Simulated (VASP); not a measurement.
# Y2S in VASP: a series of runs

Y2S is run at these levels: PBE; tasks: single point, relaxation of cell and atoms.

Program: VASP 6.6.1. These are calculated values, not measurements. Logs are shortened: lines on timing, memory, paths and dates and some standing lists are left out, and cuts for length are marked.

### 1 The cell of the first run

Symmetry: P4/mmm, No. 123, tetragonal system. The conventional cell has a = 4.594 Å, b = 4.594 Å, c = 3.500 Å, α = 90.00°, β = 90.00°, γ = 90.00°. Y (site symmetry mmm) has 4 S at 2.89 Å and 6 Y at 3.25 to 3.50 Å within 3.8 Å. S (site symmetry 4/mmm) has 8 Y at 2.89 Å and 2 S at 3.50 Å within 3.8 Å.

### 2 Single point, PBE

File INCAR:

```
PREC = Accurate ; ENCUT = 520
EDIFF = 1E-7 ; ISMEAR = 0
SIGMA = 0.2 ; LREAL = F
LASPH = T ; NELM = 60
ALGO = Normal ; ISIF = 2
LWAVE = F ; LCHARG = T
GGA = PE ; LELF = T
LVHAR = T ; NBANDS = 37
```

File KPOINTS:

```
regular mesh
0
Gamma
  6 6 4
```

File POSCAR:

```
Y2S
1.0
    4.5935044447      0.0000000000      0.0000000000
    0.0000000000      4.5935044447      0.0000000000
    0.0000000000      0.0000000000      7.0006719624
Y S
4 2
Direct
    0.0000000000      0.5000000000      0.0000000000
    0.0000000000      0.5000000000      0.5000000000
    0.5000000000      0.0000000000      0.0000000000
    0.5000000000      0.0000000000      0.5000000000
    0.5000000000      0.5000000000      0.2500000000
    0.5000000000      0.5000000000      0.7500000000
```

Potentials or basis: VASP PAW PBE potentials, release 64 (Y_sv, S).

On the command line:

```bash
$ cat potpaw_PBE.64/Y_sv/POTCAR potpaw_PBE.64/S/POTCAR > POTCAR
$ mpirun -np 1 vasp_std > vasp.out
```

OUTCAR:

```text
PREC = Accurate
   ENCUT = 520
   EDIFF = 1E-7
   ISMEAR = 0
   LREAL = F
   LASPH = T
   NELM = 60
   ISIF = 2
   GGA = PE

 ion  position               nearest neighbor table
   1  0.000  0.500  0.000-   5 2.89   6 2.89   5 2.89   6 2.89   3 3.25   3 3.25   3 3.25   3 3.25
                             2 3.50   2 3.50
   2  0.000  0.500  0.500-   5 2.89   6 2.89   5 2.89   6 2.89   4 3.25   4 3.25   4 3.25   4 3.25
                             1 3.50   1 3.50
   3  0.500  0.000  0.000-   5 2.89   6 2.89   5 2.89   6 2.89   1 3.25   1 3.25   1 3.25   1 3.25
                             4 3.50   4 3.50
   4  0.500  0.000  0.500-   5 2.89   6 2.89   5 2.89   6 2.89   2 3.25   2 3.25   2 3.25   2 3.25
                             3 3.50   3 3.50
   5  0.500  0.500  0.250-   1 2.89   2 2.89   3 2.89   4 2.89   3 2.89   4 2.89   1 2.89   2 2.89

   6  0.500  0.500  0.750-   1 2.89   2 2.89   3 2.89   4 2.89   3 2.89   4 2.89   1 2.89   2 2.89

  LATTYP: Found a simple tetragonal cell.
 ALAT       =     4.5935044447
 C/A-ratio  =     1.5240372676

  Lattice vectors:

 A1 = (   4.5935044447,   0.0000000000,   0.0000000000)
 A2 = (   0.0000000000,   4.5935044447,   0.0000000000)
 A3 = (   0.0000000000,   0.0000000000,   7.0006719624)

Analysis of symmetry for initial positions (statically):
=====================================================================
 Subroutine PRICEL returns following result:

  LATTYP: Found a simple tetragonal cell.
 ALAT       =     4.5935044447
 C/A-ratio  =     0.7620186338

  Lattice vectors:

 A1 = (   4.5935044447,   0.0000000000,   0.0000000000)
 A2 = (   0.0000000000,   4.5935044447,   0.0000000000)
 A3 = (   0.0000000000,   0.0000000000,   3.5003359812)

   2 primitive cells build up your supercell.

 Routine SETGRP: Setting up the symmetry group for a
 simple tetragonal supercell.

 Subroutine GETGRP returns: Found 16 space group operations
 (whereof 16 operations were pure point group operations)
 out of a pool of 16 trial point group operations.

The static configuration has the point symmetry D_4h.

Analysis of symmetry for dynamics (positions and initial velocities):
=====================================================================
 Subroutine PRICEL returns following result:

  LATTYP: Found a simple tetragonal cell.
 ALAT       =     4.5935044447
 C/A-ratio  =     0.7620186338

  Lattice vectors:

 A1 = (   4.5935044447,   0.0000000000,   0.0000000000)
 A2 = (   0.0000000000,   4.5935044447,   0.0000000000)
 A3 = (   0.0000000000,   0.0000000000,   3.5003359812)

   2 primitive cells build up your supercell.

 Routine SETGRP: Setting up the symmetry group for a
 simple tetragonal supercell.

 Subroutine GETGRP returns: Found 16 space group operations
 (whereof 16 operations were pure point group operations)
 out of a pool of 16 trial point group operations.

The dynamic configuration has the point symmetry D_4h.

 Subroutine INISYM returns: Found 16 space group operations
 (whereof 16 operations are pure point group operations),
 and found     2 'primitive' translations

----------------------------------------------------------------------------------------

                                     Primitive cell

  volume of cell :      73.8581

  direct lattice vectors                    reciprocal lattice vectors
     4.593504445  0.000000000  0.000000000     0.217698712  0.000000000  0.000000000
     0.000000000  4.593504445  0.000000000     0.000000000  0.217698712  0.000000000
     0.000000000  0.000000000  3.500335981     0.000000000  0.000000000  0.285686861

  length of vectors
     4.593504445  4.593504445  3.500335981     0.217698712  0.217698712  0.285686861

  position of ions in fractional coordinates (direct lattice)
     0.000000000  0.500000000  0.000000000
     0.500000000  0.000000000  0.000000000
     0.500000000  0.500000000  0.500000000

  ion indices of the primitive-cell ions
   primitive index   ion index
                 1           1
                 2           3
                 3           5

----------------------------------------------------------------------------------------

 KPOINTS: regular mesh

Automatic generation of k-mesh.
 Grid dimensions read from file:
 generate k-points for:    6    6    4

 Generating k-lattice:

  Cartesian coordinates                     Fractional coordinates (reciprocal lattice)
     0.036283119  0.000000000  0.000000000     0.166666667  0.000000000  0.000000000
     0.000000000  0.036283119  0.000000000     0.000000000  0.166666667  0.000000000
     0.000000000  0.000000000  0.035710858     0.000000000  0.000000000  0.250000000

  Length of vectors
     0.036283119  0.036283119  0.035710858

  Shift w.r.t. Gamma in fractional coordinates (k-lattice)
     0.000000000  0.000000000  0.000000000

 Subroutine IBZKPT returns following result:
 ===========================================

 Found     30 irreducible k-points:

 Following reciprocal coordinates:
            Coordinates               Weight
  0.000000  0.000000  0.000000      1.000000
  0.166667  0.000000  0.000000      4.000000
  0.333333  0.000000  0.000000      4.000000
  0.500000  0.000000  0.000000      2.000000
  0.166667  0.166667  0.000000      4.000000
  0.333333  0.166667  0.000000      8.000000
[... 16 lines left out ...]
  0.333333  0.000000  0.500000      4.000000
  0.500000  0.000000  0.500000      2.000000
 [... further k-points ...]
   k-points           NKPTS =     30   k-points in BZ     NKDIM =     30   number of bands    NBANDS=     37
   number of dos      NEDOS =    301   number of ions     NIONS =      6
   total plane-waves  NPLWV =  69984
   dimension x,y,z NGX =    36 NGY =   36 NGZ =   54
   dimension x,y,z NGXF=    72 NGYF=   72 NGZF=  108
   ions per type =               4   2
   NGX,Y,Z   is equivalent  to a cutoff of  13.03, 13.03, 12.82 a.u.
   NGXF,Y,Z  is equivalent  to a cutoff of  26.06, 26.06, 25.65 a.u.
 SYSTEM =  unknown system
   PREC   = accura    normal or accurate (medium, high low for compatibility)
   ISTART =      0    job   : 0-new  1-cont  2-samecut
   ICHARG =      2    charge: 1-file 2-atom 10-const
   ISPIN  =      1    spin polarized calculation?
   LNONCOLLINEAR =      F non collinear calculations
   LSORBIT =      F    spin-orbit coupling
   LASPH  =      T    aspherical Exc in radial PAW
   ENCUT  =  520.0 eV  38.22 Ry    6.18 a.u.   8.54  8.54 13.02*2*pi/ulx,y,z
   NELM   =     60;   NELMIN=  2; NELMDL= -5     # of ELM steps
   EDIFF  = 0.1E-06   stopping-criterion for ELM
   LREAL  =      F    real-space projection
   EDIFFG = 0.1E-05   stopping-criterion for IOM
   NSW    =      0    number of steps for IOM
   IBRION =     -1    ionic relax: 0-MD 1-quasi-New 2-CG
   NFREE  =      0    steps in history (QN), initial steepest desc. (CG)
   ISIF   =      2    stress and relaxation
   ISYM   =      2    0-nonsym 1-usesym 2-fastsym
   POTIM  = 0.5000    time-step for ionic-motion
   TEBEG  =    0.0;   TEEND  =   0.0 temperature during run
   PSTRESS=    0.0 pullay stress
   NELECT =      56.0000    total number of electrons
   NUPDOWN=      -1.0000    fix difference up-down
   EMIN   =  10.00;   EMAX   =-10.00  energy-range for DOS
   EFERMI =   0.00;   METHOD = LEGACY
   ISMEAR =     0;   SIGMA  =   0.20  broadening in eV -4-tet -1-fermi 0-gaus
   EFERMI_NEDOS =   21; number of points for ismear=-14 and -15
   IALGO  =     38    algorithm
   IMIX   =      4    mixing-type and parameters
     AMIX     =   0.40;   BMIX     =  1.00
     AMIX_MAG =   1.60;   BMIX_MAG =  1.00
  volume/ion in A,a.u.               =      24.62       166.14
  Fermi-wavevector in a.u.,A,eV,Ry     =   1.184845  2.239032 19.100640  1.403857
  Thomas-Fermi vector in A             =   2.321051
   LORBIT       =      0    0 simple, 1 ext, 2 COOP (PROOUT), +10 PAW based schemes
   GGA     = PE    functional components
   LHFCALC =     F    Hartree Fock is set to
   AEXX    =    0.0000 exact exchange contribution
   IVDW    =     0    specifies the selected vdW correction
   LEPSILON=     F    determine dielectric tensor
   LRPA    =     F    only Hartree local field effects (RPA)
 non-spin polarized calculation
 Gauss-broadening in eV      SIGMA  =   0.20
  energy-cutoff  :      520.00
  volume of cell :      147.72
 maximum number of plane-waves:      3998
 NGX is ok and might be reduce to    36
   NGX = 17   NGY = 17   NGZ = 27

 number of electron      55.9999996 magnetization

 Free energy of the ion-electron system (eV)
  ---------------------------------------------------
  ext. energy  EPLUGINS =         0.00000000
  ---------------------------------------------------
  free energy    TOTEN  =       -39.42343356 eV

  energy without entropy =      -39.31081560  energy(sigma->0) =      -39.36712458

 E-fermi :   5.0381     XC(G=0): -10.0249

 val. band max:        5.0348725198   @ k =   0.5000   0.5000   0.5000
 cond. band min:       5.0433875200   @ k =   0.5000   0.0000   0.2500
 fundamental gap:      0.0085150002
 Fermi energy:         5.0380620985

 k-point     1 :       0.0000    0.0000    0.0000
  band No.  band energies     occupation
      1     -37.8992      2.00000
      2     -37.8661      2.00000
      3     -37.7540      2.00000
      4     -37.7249      2.00000
      5     -18.3207      2.00000
      6     -18.2100      2.00000
[... 29 lines left out ...]
     36       6.8820      0.00000
     37       9.3418      0.00000

 k-point     2 :       0.1667    0.0000    0.0000
  band No.  band energies     occupation
      1     -37.8893      2.00000
      2     -37.8566      2.00000
      3     -37.7636      2.00000
      4     -37.7342      2.00000
      5     -18.2992      2.00000
      6     -18.1867      2.00000
[... 29 lines left out ...]
     36       7.4151      0.00000
     37       8.4809      0.00000

 k-point     3 :       0.3333    0.0000    0.0000
  band No.  band energies     occupation
      1     -37.8626      2.00000
      2     -37.8306      2.00000
      3     -37.7900      2.00000
      4     -37.7599      2.00000
      5     -18.2426      2.00000
      6     -18.1222      2.00000
[... 29 lines left out ...]
     36       7.6126      0.00000
     37       7.7634      0.00000
[... 761 lines left out ...]
 k-point    23 :       0.3333    0.0000    0.5000
  band No.  band energies     occupation
      1     -37.8466      2.00000
      2     -37.8466      2.00000
      3     -37.7750      2.00000
      4     -37.7750      2.00000
      5     -18.0853      2.00000
      6     -18.0853      2.00000
[... 29 lines left out ...]
     36       7.0022      0.00000
     37       7.5321      0.00000

 k-point    24 :       0.5000    0.0000    0.5000
  band No.  band energies     occupation
      1     -37.8110      2.00000
      2     -37.8110      2.00000
      3     -37.8104      2.00000
      4     -37.8104      2.00000
      5     -18.0351      2.00000
      6     -18.0351      2.00000
[... 29 lines left out ...]
     36       7.3577      0.00000
     37       7.3748      0.00000

 [... further k-points ...]
[... 5 lines left out ...]
  --------------------------------------------------------------------------------------
  -------------------------------------------------------------------------------------
  Total       -0.0086408     -0.0086408     -0.1456547      0.0000000      0.0000000      0.0000000
  in kB       -0.0937204     -0.0937204     -1.5798184      0.0000000      0.0000000      0.0000000
  external PRESSURE =      -0.5890864 kB  Pullay stress =       0.0000000 kB

 VOLUME and BASIS-vectors are now :
 -----------------------------------------------------------------------------
  energy-cutoff  :      520.00
  volume of cell :      147.72
      direct lattice vectors                 reciprocal lattice vectors
     4.593504445  0.000000000  0.000000000     0.217698712  0.000000000  0.000000000
     0.000000000  4.593504445  0.000000000     0.000000000  0.217698712  0.000000000
     0.000000000  0.000000000  7.000671962     0.000000000  0.000000000  0.142843431

 POSITION                                       TOTAL-FORCE (eV/Angst)
 -----------------------------------------------------------------------------------
      0.00000      2.29675      0.00000         0.000000      0.000000     -0.000000
      0.00000      2.29675      3.50034         0.000000      0.000000     -0.000000
      2.29675      0.00000      0.00000        -0.000000     -0.000000     -0.000000
      2.29675      0.00000      3.50034        -0.000000     -0.000000     -0.000000
      2.29675      2.29675      1.75017         0.000000     -0.000000      0.000000
      2.29675      2.29675      5.25050         0.000000     -0.000000     -0.000000
 -----------------------------------------------------------------------------------
    total drift:                                0.000000      0.000000     -0.000000

  FREE ENERGIE OF THE ION-ELECTRON SYSTEM (eV)
  ---------------------------------------------------
  free  energy   TOTEN  =       -39.4234335562 eV

  energy  without entropy=      -39.3108155955  energy(sigma->0) =      -39.36712458
```

Run time: 3.5 min. Hardware: 1 thread of Intel Xeon Platinum 8259CL at 2.50GHz (Skylake/Cascade Lake), shared host; peak memory 0.33 GiB.

Results:

```
Free energy            : -39.4234 eV
Pressure               : -0.1 GPa
Band gap on the k mesh : zero (bands 28 and 29 overlap by 1.06 eV)
```

Stress tensor (GPa, compression positive):
```
-0.01  0.00  0.00
 0.00 -0.01  0.00
 0.00  0.00 -0.16
```

### 3 Relaxation of cell and atoms, PBE (atoms taken out)

File INCAR:

```
SYSTEM = Y2S
ALGO     = Normal         ! electronic algorithm
EDIFF    = 1E-6           ! SCF threshold, eV
EDIFFG   = -0.04          ! ionic threshold
ENCUT    = 600            ! plane-wave cutoff, eV
GGA      = PE             ! functional
IBRION   = 2              ! ionic algorithm
ISIF     = 3              ! what is computed and relaxed
ISMEAR   = 0              ! smearing method
LASPH    = .TRUE.         ! aspherical terms in the spheres
LCHARG   = .FALSE.        ! write CHGCAR
LREAL    = .FALSE.        ! projectors in reciprocal space
LWAVE    = .FALSE.        ! write WAVECAR
NELM     = 80             ! most SCF steps
NSW      = 90             ! ionic steps
PREC     = Accurate       ! precision mode
SIGMA    = 0.1            ! smearing width, eV
```

File KPOINTS:

```
k-points
0
G
  4 4 6
  0 0 0
```

File POSCAR:

```
Y2S
1.0
    4.9332723400      0.0000000000      0.0000000000
    0.0000000000      4.9332723400      0.0000000000
    0.0000000000      0.0000000000      3.4883503300
Y S
2 1
Direct
    0.0000000000      0.5000000000      0.0000000000
    0.5000000000      0.0000000000      0.0000000000
    0.5000000000      0.5000000000      0.5000000000
```

Potentials or basis: VASP PAW PBE potentials, release 64 (Y_sv, S).

On the command line:

```bash
$ cat potpaw_PBE.64/Y_sv/POTCAR potpaw_PBE.64/S/POTCAR > POTCAR
$ mpirun -np 1 vasp_std > vasp.out
```

Wall time 4.2 min (1 thread of Intel Xeon Platinum 8259CL at 2.50GHz (Skylake/Cascade Lake), shared host); peak memory 0.24 GiB.

It converged, with:

| Item | Value |
| --- | --- |
| Free energy | -19.6885 eV |
| Relaxed volume | 24.50 Å³/atom |
| Relaxed cell | a = 4.580 Å, b = 4.580 Å, c = 3.504 Å, α = 90.00°, β = 90.00°, γ = 90.00° |
| Space group after relaxing (to 0.1 Å) | P4/mmm (No. 123) |
| Energy gained by relaxing | 105.7 meV/atom |
| Ionic steps | 5 |
| Pressure after relaxing | 0.2 GPa |
| Band gap on the k mesh | zero (bands 14 and 15 overlap by 1.64 eV) |

Stress tensor (GPa, compression positive):
```
0.23 0.00 0.00
0.00 0.23 0.00
0.00 0.00 0.02
```

Step by step:
```tsv
step	energy change (eV)	largest force (eV/Å)	pressure (GPa)	volume (Å³)
1	0.0000	0.0000	-6.30	84.90
2	-0.2916	0.0000	1.66	71.91
3	-0.2958	0.0000	0.58	73.10
4	-0.3149	0.0000	0.30	73.36
5	-0.3172	0.0000	0.16	73.50
```

Final structure:
```yaml
crystal:
  lattice:
    - [4.58018, 0.00000, 0.00000]
    - [0.00000, 4.58018, 0.00000]
    - [0.00000, 0.00000, 3.50376]
  atoms:
    - { symbol: Y, position: [0.00000, 0.50000, 0.00000] }
    - { symbol: Y, position: [0.50000, 0.00000, 0.00000] }
    - { symbol: S, position: [0.50000, 0.50000, 0.50000] }
```

Levels at points of the mesh, in eV from the Fermi level:
```tsv
k point	band 12	band 13	band 14	band 15	band 16	band 17
(0.00, 0.00, 0.00)	-3.11	-3.10	-1.41	-1.09	-0.48	1.53
(0.50, 0.00, 0.00)	-3.73	-1.03	-0.90	0.51	0.71	1.90
(0.50, 0.50, 0.00)	-4.28	-0.24	-0.09	-0.09	1.39	1.39
(0.00, 0.00, 0.50)	-5.52	-1.31	-0.34	1.27	1.83	1.83
(0.50, 0.00, 0.50)	-4.73	0.16	0.47	0.72	1.31	1.38
(0.50, 0.50, 0.50)	-4.35	-2.10	-0.85	-0.85	2.03	2.50
```

Caveat: the cell differs from its parent crystal (atoms taken out).

(Continued in part 2 of 2.)
